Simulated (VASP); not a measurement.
# Sr3Hg (Pm-3m) in VASP: single point with LDA

Aim: the single point of Sr3Hg with LDA.

Everything below comes from runs of VASP 6.6.1. Logs are shortened: lines on timing, memory, paths and dates and some standing lists are left out, and cuts for length are marked.

## Step 1: The cell of the first run

Symmetry: Pm-3m, No. 221, cubic system. The conventional cell has a = 5.513 Å, b = 5.513 Å, c = 5.513 Å, α = 90.00°, β = 90.00°, γ = 90.00°. Sr (site symmetry 4/mmm) has 8 Sr at 3.90 Å and 4 Hg at 3.90 Å within 5.1 Å. Hg (site symmetry m-3m) has 12 Sr at 3.90 Å within 5.1 Å.

## Step 2: Single point, LDA

File INCAR:

```
PREC     = Accurate       # precision mode
ENCUT    = 500            # plane-wave cutoff, eV
EDIFF    = 1E-6           # SCF threshold, eV
ISMEAR   = 1              # smearing method
SIGMA    = 0.1            # smearing width, eV
LREAL    = False          # projectors in reciprocal space
LASPH    = True           # aspherical terms in the spheres
NELM     = 120            # most SCF steps
ALGO     = Normal         # electronic algorithm
ISIF     = 2              # what is computed and relaxed
LWAVE    = False          # write WAVECAR
LCHARG   = False          # write CHGCAR
NBANDS   = 29             # bands
GGA_COMPAT= False
```

File KPOINTS:

```
Automatic mesh
0
Gamma
  4 4 4
```

File POSCAR:

```
Sr3Hg
1.0
    5.5130000000      0.0000000000      0.0000000000
    0.0000000000      5.5130000000      0.0000000000
    0.0000000000      0.0000000000      5.5130000000
Sr Hg
3 1
Direct
    0.5000000000      0.5000000000      0.0000000000
    0.5000000000      0.0000000000      0.5000000000
    0.0000000000      0.5000000000      0.5000000000
    0.0000000000      0.0000000000      0.0000000000
```

Potentials or basis: VASP PAW LDA potentials, release 64 (Sr_sv, Hg).

Run with:

```bash
cat potpaw_LDA.64/Sr_sv/POTCAR potpaw_LDA.64/Hg/POTCAR > POTCAR
mpirun -np 1 vasp_std > vasp.out
```

OUTCAR:

```text
PREC = Accurate
   ENCUT = 500
   EDIFF = 1E-6
   ISMEAR = 1
   LREAL = False
   LASPH = True
   NELM = 120
   ISIF = 2

 ion  position               nearest neighbor table
   1  0.500  0.500  0.000-   2 3.90   3 3.90   4 3.90   2 3.90   3 3.90   2 3.90   4 3.90   2 3.90
                             3 3.90   4 3.90   3 3.90   4 3.90
   2  0.500  0.000  0.500-   1 3.90   3 3.90   4 3.90   1 3.90   4 3.90   1 3.90   3 3.90   1 3.90
                             3 3.90   4 3.90   4 3.90   3 3.90
   3  0.000  0.500  0.500-   1 3.90   2 3.90   4 3.90   1 3.90   4 3.90   2 3.90   4 3.90   4 3.90
                             1 3.90   2 3.90   1 3.90   2 3.90
   4  0.000  0.000  0.000-   1 3.90   2 3.90   3 3.90   2 3.90   3 3.90   1 3.90   3 3.90   3 3.90
                             1 3.90   2 3.90   2 3.90   1 3.90

  LATTYP: Found a simple cubic cell.
 ALAT       =     5.5130000000

  Lattice vectors:

 A1 = (   5.5130000000,   0.0000000000,   0.0000000000)
 A2 = (   0.0000000000,   5.5130000000,   0.0000000000)
 A3 = (   0.0000000000,   0.0000000000,   5.5130000000)

Analysis of symmetry for initial positions (statically):
=====================================================================
 Subroutine PRICEL returns:
 Original cell was already a primitive cell.

 Routine SETGRP: Setting up the symmetry group for a
 simple cubic supercell.

 Subroutine GETGRP returns: Found 48 space group operations
 (whereof 48 operations were pure point group operations)
 out of a pool of 48 trial point group operations.

The static configuration has the point symmetry O_h .

Analysis of symmetry for dynamics (positions and initial velocities):
=====================================================================
 Subroutine PRICEL returns:
 Original cell was already a primitive cell.

 Routine SETGRP: Setting up the symmetry group for a
 simple cubic supercell.

 Subroutine GETGRP returns: Found 48 space group operations
 (whereof 48 operations were pure point group operations)
 out of a pool of 48 trial point group operations.

The dynamic configuration has the point symmetry O_h .

 Subroutine INISYM returns: Found 48 space group operations
 (whereof 48 operations are pure point group operations),
 and found     1 'primitive' translations

----------------------------------------------------------------------------------------

                                     Primitive cell

  volume of cell :     167.5575

  direct lattice vectors                    reciprocal lattice vectors
     5.513000000  0.000000000  0.000000000     0.181389443  0.000000000  0.000000000
     0.000000000  5.513000000  0.000000000     0.000000000  0.181389443  0.000000000
     0.000000000  0.000000000  5.513000000     0.000000000  0.000000000  0.181389443

  length of vectors
     5.513000000  5.513000000  5.513000000     0.181389443  0.181389443  0.181389443

  position of ions in fractional coordinates (direct lattice)
     0.500000000  0.500000000  0.000000000
     0.500000000  0.000000000  0.500000000
     0.000000000  0.500000000  0.500000000
     0.000000000  0.000000000  0.000000000

  ion indices of the primitive-cell ions
   primitive index   ion index
                 1           1
                 2           2
                 3           3
                 4           4

----------------------------------------------------------------------------------------

 KPOINTS: Automatic mesh

Automatic generation of k-mesh.
 Grid dimensions read from file:
 generate k-points for:    4    4    4

 Generating k-lattice:

  Cartesian coordinates                     Fractional coordinates (reciprocal lattice)
     0.045347361  0.000000000  0.000000000     0.250000000  0.000000000  0.000000000
     0.000000000  0.045347361  0.000000000     0.000000000  0.250000000  0.000000000
     0.000000000  0.000000000  0.045347361     0.000000000  0.000000000  0.250000000

  Length of vectors
     0.045347361  0.045347361  0.045347361

  Shift w.r.t. Gamma in fractional coordinates (k-lattice)
     0.000000000  0.000000000  0.000000000

 Subroutine IBZKPT returns following result:
 ===========================================

 Found     10 irreducible k-points:

 Following reciprocal coordinates:
            Coordinates               Weight
  0.000000  0.000000  0.000000      1.000000
  0.250000  0.000000  0.000000      6.000000
  0.500000  0.000000  0.000000      3.000000
  0.250000  0.250000  0.000000     12.000000
  0.500000  0.250000  0.000000     12.000000
  0.500000  0.500000  0.000000      3.000000
  0.250000  0.250000  0.250000      8.000000
  0.500000  0.250000  0.250000     12.000000
  0.500000  0.500000  0.250000      6.000000
  0.500000  0.500000  0.500000      1.000000
   k-points           NKPTS =     10   k-points in BZ     NKDIM =     10   number of bands    NBANDS=     29
   number of dos      NEDOS =    301   number of ions     NIONS =      4
   total plane-waves  NPLWV =  64000
   dimension x,y,z NGX =    40 NGY =   40 NGZ =   40
   dimension x,y,z NGXF=    80 NGYF=   80 NGZF=   80
   ions per type =               3   1
   NGX,Y,Z   is equivalent  to a cutoff of  12.06, 12.06, 12.06 a.u.
   NGXF,Y,Z  is equivalent  to a cutoff of  24.12, 24.12, 24.12 a.u.
 SYSTEM =  unknown system
   PREC   = accura    normal or accurate (medium, high low for compatibility)
   ISTART =      0    job   : 0-new  1-cont  2-samecut
   ICHARG =      2    charge: 1-file 2-atom 10-const
   ISPIN  =      1    spin polarized calculation?
   LNONCOLLINEAR =      F non collinear calculations
   LSORBIT =      F    spin-orbit coupling
   LASPH  =      T    aspherical Exc in radial PAW
   ENCUT  =  500.0 eV  36.75 Ry    6.06 a.u.  10.05 10.05 10.05*2*pi/ulx,y,z
   NELM   =    120;   NELMIN=  2; NELMDL= -5     # of ELM steps
   EDIFF  = 0.1E-05   stopping-criterion for ELM
   LREAL  =      F    real-space projection
   EDIFFG = 0.1E-04   stopping-criterion for IOM
   NSW    =      0    number of steps for IOM
   IBRION =     -1    ionic relax: 0-MD 1-quasi-New 2-CG
   NFREE  =      0    steps in history (QN), initial steepest desc. (CG)
   ISIF   =      2    stress and relaxation
   ISYM   =      2    0-nonsym 1-usesym 2-fastsym
   POTIM  = 0.5000    time-step for ionic-motion
   TEBEG  =    0.0;   TEEND  =   0.0 temperature during run
   PSTRESS=    0.0 pullay stress
   NELECT =      42.0000    total number of electrons
   NUPDOWN=      -1.0000    fix difference up-down
   EMIN   =  10.00;   EMAX   =-10.00  energy-range for DOS
   EFERMI =   0.00;   METHOD = LEGACY
   ISMEAR =     1;   SIGMA  =   0.10  broadening in eV -4-tet -1-fermi 0-gaus
   EFERMI_NEDOS =   21; number of points for ismear=-14 and -15
   IALGO  =     38    algorithm
   IMIX   =      4    mixing-type and parameters
     AMIX     =   0.40;   BMIX     =  1.00
     AMIX_MAG =   1.60;   BMIX_MAG =  1.00
  volume/ion in A,a.u.               =      41.89       282.68
  Fermi-wavevector in a.u.,A,eV,Ry     =   1.032214  1.950602 14.496554  1.065467
  Thomas-Fermi vector in A             =   2.166401
   LORBIT       =      0    0 simple, 1 ext, 2 COOP (PROOUT), +10 PAW based schemes
   GGA     = CA    functional components
   LHFCALC =     F    Hartree Fock is set to
   AEXX    =    0.0000 exact exchange contribution
   IVDW    =     0    specifies the selected vdW correction
   LEPSILON=     F    determine dielectric tensor
   LRPA    =     F    only Hartree local field effects (RPA)
 non-spin polarized calculation
 Methfessel and Paxton  Order N= 1 SIGMA  =   0.10
  energy-cutoff  :      500.00
  volume of cell :      167.56
 maximum number of plane-waves:      4337
   NGX = 21   NGY = 21   NGZ = 21

 number of electron      41.9999996 magnetization

 Free energy of the ion-electron system (eV)
  ---------------------------------------------------
  ext. energy  EPLUGINS =         0.00000000
  ---------------------------------------------------
  free energy    TOTEN  =        -7.14410279 eV

  energy without entropy =       -7.13400359  energy(sigma->0) =       -7.14073639

 E-fermi :   1.9081     XC(G=0):  -8.4627

 val. band max:        1.9010185999   @ k =   0.5000   0.2500   0.2500
 cond. band min:       1.9193412593   @ k =   0.5000   0.2500   0.2500
 fundamental gap:      0.0183226594
 Fermi energy:         1.9080599250

 k-point     1 :       0.0000    0.0000    0.0000
  band No.  band energies     occupation
      1     -34.3649      2.00000
      2     -34.3168      2.00000
      3     -34.3168      2.00000
      4     -16.6098      2.00000
      5     -16.6098      2.00000
      6     -16.6098      2.00000
[... 21 lines left out ...]
     28       4.2598      0.00000
     29       5.5775      0.00000

 k-point     2 :       0.2500    0.0000    0.0000
  band No.  band energies     occupation
      1     -34.3588      2.00000
      2     -34.3229      2.00000
      3     -34.3168      2.00000
      4     -16.5840      2.00000
      5     -16.5840      2.00000
      6     -16.5685      2.00000
[... 21 lines left out ...]
     28       4.2741      0.00000
     29       5.1845      0.00000

 k-point     3 :       0.5000    0.0000    0.0000
  band No.  band energies     occupation
      1     -34.3489      2.00000
      2     -34.3328      2.00000
      3     -34.3167      2.00000
      4     -16.5488      2.00000
      5     -16.5488      2.00000
      6     -16.4788      2.00000
[... 21 lines left out ...]
     28       4.2381      0.00000
     29       4.8125      0.00000

 k-point     4 :       0.2500    0.2500    0.0000
  band No.  band energies     occupation
      1     -34.3533      2.00000
      2     -34.3248      2.00000
      3     -34.3203      2.00000
      4     -16.5998      2.00000
      5     -16.5565      2.00000
      6     -16.5104      2.00000
[... 149 lines left out ...]
     28       4.8831      0.00000
     29       4.9530      0.00000

 k-point     9 :       0.5000    0.5000    0.2500
  band No.  band energies     occupation
      1     -34.3327      2.00000
      2     -34.3327      2.00000
      3     -34.3327      2.00000
      4     -16.6648      2.00000
      5     -16.5863      2.00000
      6     -16.5437      2.00000
[... 21 lines left out ...]
     28       4.5526      0.00000
     29       4.9212      0.00000

 k-point    10 :       0.5000    0.5000    0.5000
  band No.  band energies     occupation
      1     -34.3326      2.00000
      2     -34.3326      2.00000
      3     -34.3326      2.00000
      4     -16.7175      2.00000
      5     -16.5851      2.00000
      6     -16.5851      2.00000
[... 21 lines left out ...]
     28       4.2541      0.00000
     29       5.1880      0.00000

------------------------ aborting loop because EDIFF is reached ----------------------------------------

  FORCE on cell =-STRESS in cart. coord.  units (eV):
  Direction    XX          YY          ZZ          XY          YZ          ZX
  --------------------------------------------------------------------------------------
  -------------------------------------------------------------------------------------
  Total       -2.5118029     -2.5118029     -2.5118029      0.0000000     -0.0000000      0.0000000
  in kB      -24.0177415    -24.0177415    -24.0177415      0.0000000     -0.0000000      0.0000000
  external PRESSURE =     -24.0177415 kB  Pullay stress =       0.0000000 kB

 VOLUME and BASIS-vectors are now :
 -----------------------------------------------------------------------------
  energy-cutoff  :      500.00
  volume of cell :      167.56
      direct lattice vectors                 reciprocal lattice vectors
     5.513000000  0.000000000  0.000000000     0.181389443  0.000000000  0.000000000
     0.000000000  5.513000000  0.000000000     0.000000000  0.181389443  0.000000000
     0.000000000  0.000000000  5.513000000     0.000000000  0.000000000  0.181389443

 POSITION                                       TOTAL-FORCE (eV/Angst)
 -----------------------------------------------------------------------------------
      2.75650      2.75650      0.00000         0.000000      0.000000      0.000000
      2.75650      0.00000      2.75650         0.000000      0.000000      0.000000
      0.00000      2.75650      2.75650         0.000000      0.000000      0.000000
      0.00000      0.00000      0.00000         0.000000      0.000000      0.000000
 -----------------------------------------------------------------------------------
    total drift:                                0.000000     -0.000000     -0.000000

  FREE ENERGIE OF THE ION-ELECTRON SYSTEM (eV)
  ---------------------------------------------------
  free  energy   TOTEN  =        -7.1441027919 eV

  energy  without entropy=       -7.1340035950  energy(sigma->0) =       -7.14073639
```

It took 26 s on 1 thread of Intel Xeon 8481C, shared host; peak memory 0.21 GiB.

Results:

- Free energy: -7.1441 eV
- Pressure: -2.4 GPa
- Band gap on the k mesh: zero (bands 21 and 22 overlap by 0.51 eV)

Caveat: spin-orbit coupling is left out, which moves the levels of the heavy elements.
